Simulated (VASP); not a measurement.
# SnAs (Fm-3m) in VASP: a series of runs

The runs below take SnAs through single point, relaxation of cell and atoms, with LDA.

All numbers are computed with VASP 6.6.1; they aren't measurements. Logs are shortened: lines on timing, memory, paths and dates and some standing lists are left out, and cuts for length are marked.

## 1. The cell of the first run

The structure is cubic, space group Fm-3m (No. 225). The conventional cell has a = 5.669 Å, b = 5.669 Å, c = 5.669 Å, α = 90.00°, β = 90.00°, γ = 90.00°. Within 3.7 Å of Sn (site symmetry m-3m) lie 6 As at 2.83 Å. As (site symmetry m-3m) has 6 Sn at 2.83 Å within 3.7 Å.

## 2. Single point, LDA

Contents of INCAR:

```
PREC = Accurate
ENCUT = 500
EDIFF = 1E-6
ISMEAR = 0
SIGMA = 0.1
LREAL = False
LASPH = True
NELM = 120
ALGO = Normal
ISIF = 2
LWAVE = False
LCHARG = False
NBANDS = 16
GGA_COMPAT = False
```

Contents of KPOINTS:

```
regular mesh
0
Gamma
  12 12 12
```

Contents of POSCAR:

```
SnAs
1.0
    0.0000000000      2.8344365183      2.8344365183
    2.8344365183      0.0000000000      2.8344365183
    2.8344365183      2.8344365183      0.0000000000
Sn As
1 1
Direct
    0.0000000000      0.0000000000      0.0000000000
    0.5000000000      0.5000000000      0.5000000000
```

Potentials or basis: VASP PAW LDA potentials, release 64 (Sn_d, As).

On the command line:

```console
> cat potpaw_LDA.64/Sn_d/POTCAR potpaw_LDA.64/As/POTCAR > POTCAR
> mpirun -np 1 vasp_std > vasp.out
```

OUTCAR:

```text
PREC = Accurate
   ENCUT = 500
   EDIFF = 1E-6
   ISMEAR = 0
   LREAL = False
   LASPH = True
   NELM = 120
   ISIF = 2

 ion  position               nearest neighbor table
   1  0.000  0.000  0.000-   2 2.83   2 2.83   2 2.83   2 2.83   2 2.83   2 2.83
   2  0.500  0.500  0.500-   1 2.83   1 2.83   1 2.83   1 2.83   1 2.83   1 2.83

  LATTYP: Found a face centered cubic cell.
 ALAT       =     5.6688730366

  Lattice vectors:

 A1 = (   0.0000000000,   2.8344365183,   2.8344365183)
 A2 = (   2.8344365183,   0.0000000000,   2.8344365183)
 A3 = (   2.8344365183,   2.8344365183,   0.0000000000)

Analysis of symmetry for initial positions (statically):
=====================================================================
 Subroutine PRICEL returns:
 Original cell was already a primitive cell.

 Routine SETGRP: Setting up the symmetry group for a
 face centered cubic supercell.

 Subroutine GETGRP returns: Found 48 space group operations
 (whereof 48 operations were pure point group operations)
 out of a pool of 48 trial point group operations.

The static configuration has the point symmetry O_h .

Analysis of symmetry for dynamics (positions and initial velocities):
=====================================================================
 Subroutine PRICEL returns:
 Original cell was already a primitive cell.

 Routine SETGRP: Setting up the symmetry group for a
 face centered cubic supercell.

 Subroutine GETGRP returns: Found 48 space group operations
 (whereof 48 operations were pure point group operations)
 out of a pool of 48 trial point group operations.

The dynamic configuration has the point symmetry O_h .

 Subroutine INISYM returns: Found 48 space group operations
 (whereof 48 operations are pure point group operations),
 and found     1 'primitive' translations

----------------------------------------------------------------------------------------

                                     Primitive cell

  volume of cell :      45.5439

  direct lattice vectors                    reciprocal lattice vectors
     0.000000000  2.834436518  2.834436518    -0.176401904  0.176401904  0.176401904
     2.834436518  0.000000000  2.834436518     0.176401904 -0.176401904  0.176401904
     2.834436518  2.834436518  0.000000000     0.176401904  0.176401904 -0.176401904

  length of vectors
     4.008498566  4.008498566  4.008498566     0.305537061  0.305537061  0.305537061

  position of ions in fractional coordinates (direct lattice)
     0.000000000  0.000000000  0.000000000
     0.500000000  0.500000000  0.500000000

  ion indices of the primitive-cell ions
   primitive index   ion index
                 1           1
                 2           2

----------------------------------------------------------------------------------------

 KPOINTS: regular mesh

Automatic generation of k-mesh.
 Grid dimensions read from file:
 generate k-points for:   12   12   12

 Generating k-lattice:

  Cartesian coordinates                     Fractional coordinates (reciprocal lattice)
    -0.014700159  0.014700159  0.014700159     0.083333333  0.000000000  0.000000000
     0.014700159 -0.014700159  0.014700159     0.000000000  0.083333333  0.000000000
     0.014700159  0.014700159 -0.014700159     0.000000000  0.000000000  0.083333333

  Length of vectors
     0.025461422  0.025461422  0.025461422

  Shift w.r.t. Gamma in fractional coordinates (k-lattice)
     0.000000000  0.000000000  0.000000000

 Subroutine IBZKPT returns following result:
 ===========================================

 Found     72 irreducible k-points:

 Following reciprocal coordinates:
            Coordinates               Weight
  0.000000  0.000000  0.000000      1.000000
  0.083333  0.000000  0.000000      8.000000
  0.166667  0.000000  0.000000      8.000000
  0.250000  0.000000  0.000000      8.000000
  0.333333  0.000000  0.000000      8.000000
  0.416667  0.000000  0.000000      8.000000
[... 16 lines left out ...]
  0.500000  0.166667  0.000000     24.000000
 -0.416667  0.166667  0.000000     24.000000
 [... further k-points ...]
   k-points           NKPTS =     72   k-points in BZ     NKDIM =     72   number of bands    NBANDS=     16
   number of dos      NEDOS =    301   number of ions     NIONS =      2
   total plane-waves  NPLWV =  27000
   dimension x,y,z NGX =    30 NGY =   30 NGZ =   30
   dimension x,y,z NGXF=    60 NGYF=   60 NGZF=   60
   ions per type =               1   1
   NGX,Y,Z   is equivalent  to a cutoff of  12.44, 12.44, 12.44 a.u.
   NGXF,Y,Z  is equivalent  to a cutoff of  24.88, 24.88, 24.88 a.u.
 SYSTEM =  unknown system
   PREC   = accura    normal or accurate (medium, high low for compatibility)
   ISTART =      0    job   : 0-new  1-cont  2-samecut
   ICHARG =      2    charge: 1-file 2-atom 10-const
   ISPIN  =      1    spin polarized calculation?
   LNONCOLLINEAR =      F non collinear calculations
   LSORBIT =      F    spin-orbit coupling
   LASPH  =      T    aspherical Exc in radial PAW
   ENCUT  =  500.0 eV  36.75 Ry    6.06 a.u.   7.31  7.31  7.31*2*pi/ulx,y,z
   NELM   =    120;   NELMIN=  2; NELMDL= -5     # of ELM steps
   EDIFF  = 0.1E-05   stopping-criterion for ELM
   LREAL  =      F    real-space projection
   EDIFFG = 0.1E-04   stopping-criterion for IOM
   NSW    =      0    number of steps for IOM
   IBRION =     -1    ionic relax: 0-MD 1-quasi-New 2-CG
   NFREE  =      0    steps in history (QN), initial steepest desc. (CG)
   ISIF   =      2    stress and relaxation
   ISYM   =      2    0-nonsym 1-usesym 2-fastsym
   POTIM  = 0.5000    time-step for ionic-motion
   TEBEG  =    0.0;   TEEND  =   0.0 temperature during run
   PSTRESS=    0.0 pullay stress
   NELECT =      19.0000    total number of electrons
   NUPDOWN=      -1.0000    fix difference up-down
   EMIN   =  10.00;   EMAX   =-10.00  energy-range for DOS
   EFERMI =   0.00;   METHOD = LEGACY
   ISMEAR =     0;   SIGMA  =   0.10  broadening in eV -4-tet -1-fermi 0-gaus
   EFERMI_NEDOS =   21; number of points for ismear=-14 and -15
   IALGO  =     38    algorithm
   IMIX   =      4    mixing-type and parameters
     AMIX     =   0.40;   BMIX     =  1.00
     AMIX_MAG =   1.60;   BMIX_MAG =  1.00
  volume/ion in A,a.u.               =      22.77       153.67
  Fermi-wavevector in a.u.,A,eV,Ry     =   1.223252  2.311611 20.359019  1.496346
  Thomas-Fermi vector in A             =   2.358370
   LORBIT       =      0    0 simple, 1 ext, 2 COOP (PROOUT), +10 PAW based schemes
   GGA     = CA    functional components
   LHFCALC =     F    Hartree Fock is set to
   AEXX    =    0.0000 exact exchange contribution
   IVDW    =     0    specifies the selected vdW correction
   LEPSILON=     F    determine dielectric tensor
   LRPA    =     F    only Hartree local field effects (RPA)
 non-spin polarized calculation
 Gauss-broadening in eV      SIGMA  =   0.10
  energy-cutoff  :      500.00
  volume of cell :       45.54
 maximum number of plane-waves:      1185
 NGX is ok and might be reduce to    30

 number of electron      19.0000000 magnetization

 Free energy of the ion-electron system (eV)
  ---------------------------------------------------
  ext. energy  EPLUGINS =         0.00000000
  ---------------------------------------------------
  free energy    TOTEN  =       -10.07205297 eV

  energy without entropy =      -10.07014830  energy(sigma->0) =      -10.07110063

 E-fermi :   7.3011     XC(G=0): -10.6680

 val. band max:        7.2615146251   @ k =  -0.4167   0.2500   0.0833
 cond. band min:       7.3909920566   @ k =   0.2500   0.1667   0.0000
 fundamental gap:      0.1294774315
 Fermi energy:         7.3010512898

 k-point     1 :       0.0000    0.0000    0.0000
  band No.  band energies     occupation
      1     -14.2306      2.00000
      2     -14.2306      2.00000
      3     -14.2158      2.00000
      4     -14.2158      2.00000
      5     -14.2158      2.00000
      6      -6.1579      2.00000
[... 8 lines left out ...]
     15      13.3416      0.00000
     16      13.3416      0.00000

 k-point     2 :       0.0833    0.0000    0.0000
  band No.  band energies     occupation
      1     -14.2314      2.00000
      2     -14.2314      2.00000
      3     -14.2156      2.00000
      4     -14.2145      2.00000
      5     -14.2145      2.00000
      6      -6.0721      2.00000
[... 8 lines left out ...]
     15      13.5608      0.00000
     16      13.5608      0.00000

 k-point     3 :       0.1667    0.0000    0.0000
  band No.  band energies     occupation
      1     -14.2341      2.00000
      2     -14.2341      2.00000
      3     -14.2149      2.00000
      4     -14.2102      2.00000
      5     -14.2102      2.00000
      6      -5.8173      2.00000
[... 8 lines left out ...]
     15      14.0909      0.00000
     16      14.0909      0.00000

 k-point     4 :       0.2500    0.0000    0.0000
  band No.  band energies     occupation
      1     -14.2382      2.00000
      2     -14.2382      2.00000
      3     -14.2140      2.00000
      4     -14.2039      2.00000
      5     -14.2039      2.00000
      6      -5.4044      2.00000
[... 8 lines left out ...]
     15      14.9155      0.00000
     16      14.9155      0.00000
[... 324 lines left out ...]
 k-point    22 :       0.4167    0.1667    0.0000
  band No.  band energies     occupation
      1     -14.2559      2.00000
      2     -14.2340      2.00000
      3     -14.2150      2.00000
      4     -14.1962      2.00000
      5     -14.1901      2.00000
      6      -4.3979      2.00000
[... 8 lines left out ...]
     15      17.8406      0.00000
     16      18.3066      0.00000

 k-point    23 :       0.5000    0.1667    0.0000
  band No.  band energies     occupation
      1     -14.2561      2.00000
      2     -14.2383      2.00000
      3     -14.2111      2.00000
      4     -14.1952      2.00000
      5     -14.1884      2.00000
      6      -3.8945      2.00000
[... 8 lines left out ...]
     15      18.0461      0.00000
     16      18.5158      0.00000

 k-point    24 :      -0.4167    0.1667    0.0000
  band No.  band energies     occupation
      1     -14.2534      2.00000
      2     -14.2414      2.00000
      3     -14.2085      2.00000
      4     -14.1950      2.00000
      5     -14.1902      2.00000
      6      -3.7948      2.00000
[... 8 lines left out ...]
     15      16.7858      0.00000
     16      17.0947      0.00000

 [... further k-points ...]

------------------------ aborting loop because EDIFF is reached ----------------------------------------

  FORCE on cell =-STRESS in cart. coord.  units (eV):
  Direction    XX          YY          ZZ          XY          YZ          ZX
  --------------------------------------------------------------------------------------
  -------------------------------------------------------------------------------------
  Total        0.0472549      0.0472549      0.0472549     -0.0000000     -0.0000000      0.0000000
  in kB        1.6623674      1.6623674      1.6623674     -0.0000000     -0.0000000      0.0000000
  external PRESSURE =       1.6623674 kB  Pullay stress =       0.0000000 kB

 VOLUME and BASIS-vectors are now :
 -----------------------------------------------------------------------------
  energy-cutoff  :      500.00
  volume of cell :       45.54
      direct lattice vectors                 reciprocal lattice vectors
     0.000000000  2.834436518  2.834436518    -0.176401904  0.176401904  0.176401904
     2.834436518  0.000000000  2.834436518     0.176401904 -0.176401904  0.176401904
     2.834436518  2.834436518  0.000000000     0.176401904  0.176401904 -0.176401904

 POSITION                                       TOTAL-FORCE (eV/Angst)
 -----------------------------------------------------------------------------------
      0.00000      0.00000      0.00000        -0.000000      0.000000      0.000000
      2.83444      2.83444      2.83444         0.000000     -0.000000     -0.000000
 -----------------------------------------------------------------------------------
    total drift:                               -0.000000      0.000000      0.000000

  FREE ENERGIE OF THE ION-ELECTRON SYSTEM (eV)
  ---------------------------------------------------
  free  energy   TOTEN  =       -10.0720529672 eV

  energy  without entropy=      -10.0701483010  energy(sigma->0) =      -10.07110063
```

Run time: 47 s. Hardware: 1 thread of Intel Xeon 8481C, shared host; peak memory 0.18 GiB.

What came out:

| Quantity | Value |
| --- | --- |
| Free energy | -10.0721 eV |
| Pressure | 0.2 GPa |
| Band gap on the k mesh | zero (an odd number of electrons rules out a gap without spin polarisation) |

Levels at points of the mesh, in eV from the Fermi level:
```csv
k point,band 7,band 8,band 9,band 10,band 11,band 12,band 13,band 14
"(0.00, 0.00, 0.00)",-2.62,-1.17,-1.17,-1.17,5.49,5.49,5.49,6.04
"(0.50, 0.00, 0.00)",-8.72,-0.66,-0.66,0.82,1.29,1.29,2.44,9.92
"(0.50, 0.50, 0.00)",-6.04,-5.65,-3.45,-3.45,2.66,7.62,7.62,9.18
```

Caveat: spin-orbit coupling is left out, which moves the levels of the heavy elements; an odd number of electrons without spin polarisation forces a metal; a magnetic or distorted state may lie lower.

[end of part 1 of 2]

The gap in the log of VASP goes by the Fermi energy; the results here count the filled bands.